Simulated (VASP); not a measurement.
Write the native input for VASP 6.6.1 that does the following.

```yaml
Task: single point
Functional: PBE
Potentials_or_basis: VASP PAW PBE potentials, release 64 (Ge_d, Pt)
Cutoff: 520 eV
k_mesh: 6 × 8 × 6
Occupations: gaussian, width 0.1 eV
Spin: no spin polarisation
Dipole_correction: no
Further_INCAR_settings: ALGO = Normal; EDIFF = 1e-07; NBANDS = 58
```

The structure of GePt lies in POSCAR:

```
GePt
1.0
    5.7190000000      0.0000000000      0.0000000000
    0.0000000000      3.6970000000      0.0000000000
    0.0000000000      0.0000000000      6.0840000000
Ge Pt
4 4
Direct
    0.1850000000      0.2500000000      0.5900000000
    0.3150000000      0.7500000000      0.0900000000
    0.6850000000      0.2500000000      0.9100000000
    0.8150000000      0.7500000000      0.4100000000
    0.9995000000      0.2500000000      0.1908000000
    0.5005000000      0.7500000000      0.6908000000
    0.4995000000      0.2500000000      0.3092000000
    0.0005000000      0.7500000000      0.8092000000
```

The input as run:

INCAR

```
SYSTEM = GePt
ALGO = Normal ; EDIFF = 1E-7
ENCUT = 520 ; GGA = PE
ISIF = 2 ; ISMEAR = 0
LASPH = .TRUE. ; LCHARG = .FALSE.
LREAL = .FALSE. ; LWAVE = .FALSE.
NBANDS = 58 ; NELM = 80
PREC = Accurate ; SIGMA = 0.1
```

KPOINTS

```
k-points
0
G
  6 8 6
  0 0 0
```

Potentials or basis: VASP PAW PBE potentials, release 64 (Ge_d, Pt).

Run with:

```console
$ cat potpaw_PBE.64/Ge_d/POTCAR potpaw_PBE.64/Pt/POTCAR > POTCAR
$ mpirun -np 1 vasp_std > vasp.out
```

Results of the run:

```yaml
Pressure: 8.3 GPa
Largest_force: 0.100 eV/Å
Band_gap_on_the_k_mesh: zero (bands 48 and 49 overlap by 1.52 eV)
```

Caveat: the cell stands under pressure; spin-orbit coupling is left out, which moves the levels of the heavy elements.

It took 22 min on 1 thread of Intel Xeon 8259CL (shared host), peak memory 0.53 GiB.
